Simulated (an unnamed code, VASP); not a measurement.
# One calculation of Y2F3, two programs

```
Y F
1.0
     4.67408    0.00000    0.00000
     0.00000    4.67408    0.00000
     0.00000    0.00000    8.81081
Y F
4 6
Direct
  0.00000 0.00000 0.00000
  0.50000 0.50000 0.00000
  0.00000 0.00000 0.50000
  0.50000 0.50000 0.50000
  0.00000 0.00000 0.22634
  0.50000 0.50000 0.22634
  0.50000 0.50000 0.77366
  0.00000 0.00000 0.77366
  0.00000 0.50000 0.50793
  0.50000 0.00000 0.49207
```

Alike in both runs: task relaxation of cell and atoms; functional PBE; k mesh 4 × 4 × 2; occupations gaussian, width 0.2 eV; no spin polarisation.

```csv
,VASP,unnamed code
version,VASP 6.6.1,unnamed code
potentials or method,"VASP PAW PBE potentials, release 64 (Y_sv, F)","scalar-relativistic, plane waves, PAW"
plane-wave cutoff (eV),600,420
valence electrons in the cell,86,86
```

```csv
,VASP,unnamed code,unnamed code less VASP
"gap on the k mesh at the Fermi level, each at its own relaxed structure (eV)",none,none,-
relaxed volume (Å³/atom),21.09,21.13,+0.038
relaxed length of the cell vector where the two differ most in proportion (Å),4.924,4.927,+0.0034
```

A gap of «none» marks a metal or a gap that the smearing closes.

Cost of the runs:

- unnamed code: 68 s of wall time on 1 thread of an Arm Neoverse V2, started by `dft run input.yaml --threads 1 --pin off --max-ram 2560MiB --backend cpu --events-out ev --progress --plain --runs-dir out`.

Each run was timed once on a host shared with other jobs, which can slow it. The unnamed code's time covers its whole relaxation, of 8 steps. The unnamed code was a development build.
